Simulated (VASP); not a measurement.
Write the native input for VASP 6.6.1 that does the following.

* Task: single point
* Functional: PBE
* Potentials or basis: VASP PAW PBE potentials, release 64 (Ga_d, As)
* Cutoff: 500 eV
* k mesh: 10 × 10 × 10
* Occupations: gaussian, width 0.01 eV
* Spin: no spin polarisation
* Dipole correction: no
* Further INCAR settings: ALGO = Normal; EDIFF = 1e-06; NBANDS = 16

The structure of GaAs lies in POSCAR:

```
GaAs
1.0
    0.0000000000      2.8725648354      2.8725648354
    2.8725648354      0.0000000000      2.8725648354
    2.8725648354      2.8725648354      0.0000000000
Ga As
1 1
Direct
    0.0000000000      0.0000000000      0.0000000000
    0.2500000000      0.2500000000      0.2500000000
```

One way to write it, as run:

INCAR

```
PREC = Accurate
ENCUT = 500
EDIFF = 1E-6
ISMEAR = 0
SIGMA = 0.01
LREAL = F
LASPH = T
NELM = 120
ALGO = Normal
ISIF = 2
LWAVE = F
LCHARG = F
GGA = PE
NBANDS = 16
GGA_COMPAT = F
```

KPOINTS

```
Automatic mesh
0
Gamma
  10 10 10
```

Potentials or basis: VASP PAW PBE potentials, release 64 (Ga_d, As).

Run with:

```console
$ cat potpaw_PBE.64/Ga_d/POTCAR potpaw_PBE.64/As/POTCAR > POTCAR
$ mpirun -np 1 vasp_std > vasp.out
```

It gave:

```yaml
Pressure: 0.1 GPa
Band_gap_on_the_k_mesh: 0.16 eV
```

Caveat: semilocal functionals underestimate gaps, and a narrow one can read as zero.

It took 27 s on 1 thread of Intel(R) Xeon(R) Processor (Emerald Rapids), with other jobs on the host, peak memory 0.19 GiB.
